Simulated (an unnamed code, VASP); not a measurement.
**Rb3Mg in VASP and in the unnamed code**

The input INCAR:

```
  PREC = Accurate
  ENCUT = 520
  EDIFF = 1E-6
  ISMEAR = -1
  SIGMA = 0.1
  LREAL = False
  LASPH = True
  NELM = 100
  ALGO = Normal
  ISIF = 2
  LWAVE = False
  LCHARG = False
  GGA = PE
  NBANDS = 22
```

KPOINTS

```
regular mesh
0
Gamma
  5 5 5
```

POSCAR

```
Rb3Mg
1.0
   -3.1688420488      3.1688420488      6.0755570182
    3.1688420488     -3.1688420488      6.0755570182
    3.1688420488      3.1688420488     -6.0755570182
Rb Mg
3 1
Direct
    0.5000000000      0.5000000000      0.0000000000
    0.7500000000      0.2500000000      0.5000000000
    0.2500000000      0.7500000000      0.5000000000
    0.0000000000      0.0000000000      0.0000000000
```

Input for the unnamed code:

```yaml
crystal:
  lattice:
    - [-3.168842048806745, 3.168842048806745, 6.075557018152928]
    - [3.168842048806745, -3.168842048806745, 6.075557018152928]
    - [3.168842048806745, 3.168842048806745, -6.075557018152928]
  atoms:
    - { symbol: Rb, position: [0.5, 0.5, 0.0] }
    - { symbol: Rb, position: [0.75, 0.25, 0.5] }
    - { symbol: Rb, position: [0.25, 0.75, 0.5] }
    - { symbol: Mg, position: [0.0, 0.0, 0.0] }
basis:
  ecutwfc: 420.0
kpoints:
  mp_grid:
    grid: [5, 5, 5]
hamiltonian:
  xc: pbe
scf:
  occupations:
    method: fermi_dirac
    width: 0.1
output:
  stress: true
```

Alike in both runs: task single point; functional PBE; k mesh 5 × 5 × 5; occupations fermi-dirac, width 0.1 eV; no spin polarisation.

|  | VASP | unnamed code |
| --- | --- | --- |
| version | VASP 6.6.1 | unnamed code |
| potentials or method | VASP PAW PBE potentials, release 64 (Rb_sv, Mg), cutoff 520 eV | plane waves, PAW |
| valence electrons in the cell | 29 | 37 |

|  | VASP | unnamed code | unnamed code less VASP |
| --- | --- | --- | --- |
| pressure (GPa) | 0.3 | 0.3 | 0.00 |
| traceless stress, the component that is largest in VASP (GPa) | -0.07 | -0.07 | 0.000 |

With one functional, cell and mesh, what is left measures potentials, basis and numerics. VASP's potentials hold 29 valence electrons a cell and the unnamed code's 37, so a difference there can come from the potentials and not from the codes.
